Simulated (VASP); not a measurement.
Set up this calculation in VASP 6.6.1, as the native input.

```
Task                   : single point
Functional             : PBEsol
Potentials or basis    : VASP PAW PBE potentials, release 64 (Mg, O)
Cutoff                 : 520 eV
k mesh                 : 12 × 12 × 12
Occupations            : gaussian, width 0.05 eV
Spin                   : no spin polarisation
Dipole correction      : no
Further INCAR settings : ALGO = Normal; EDIFF = 1e-06; NBANDS = 14
```

The structure of MgO2 lies in POSCAR:

```
MgO2
1.0
    1.6529038465      0.9543044807      3.4415691918
   -1.6529038465      0.9543044807      3.4415691918
    0.0000000000     -1.9086089614      3.4415691918
Mg O
1 2
Direct
    0.0000000000      0.0000000000      0.0000000000
    0.4287860000      0.4287860000      0.4287860000
    0.5712140000      0.5712140000      0.5712140000
```

This cell differs from its parent crystal: strain +0.030 along x and y, -0.015 along z.

One way to write it, as run:

INCAR

```
  PREC = Accurate
  ENCUT = 520
  EDIFF = 1E-6
  ISMEAR = 0
  SIGMA = 0.05
  LREAL = False
  LASPH = True
  NELM = 80
  ALGO = Normal
  ISIF = 2
  LWAVE = False
  LCHARG = False
  GGA = PS
  NBANDS = 14
```

KPOINTS

```
regular mesh
0
Gamma
  12 12 12
```

Potentials or basis: VASP PAW PBE potentials, release 64 (Mg, O).

Run with:

```sh
$ cat potpaw_PBE.64/Mg/POTCAR potpaw_PBE.64/O/POTCAR > POTCAR
$ mpirun -np 1 vasp_std > vasp.out
```

Results of the run:

```yaml
Pressure: -7.4 GPa
Largest_force: 0.658 eV/Å
Band_gap_on_the_k_mesh: 2.56 eV
```

Caveat: the cell differs from its parent crystal (strain +0.030 along x and y, -0.015 along z); the stress differs along the axes, from -11 to 0 GPa; the PAW data sets were made with another functional, which shifts forces and pressure a little.

Run time: 86 s on 1 thread of Intel(R) Xeon(R) Platinum 8488C (Sapphire Rapids), with other jobs on the host, peak memory 0.22 GiB.
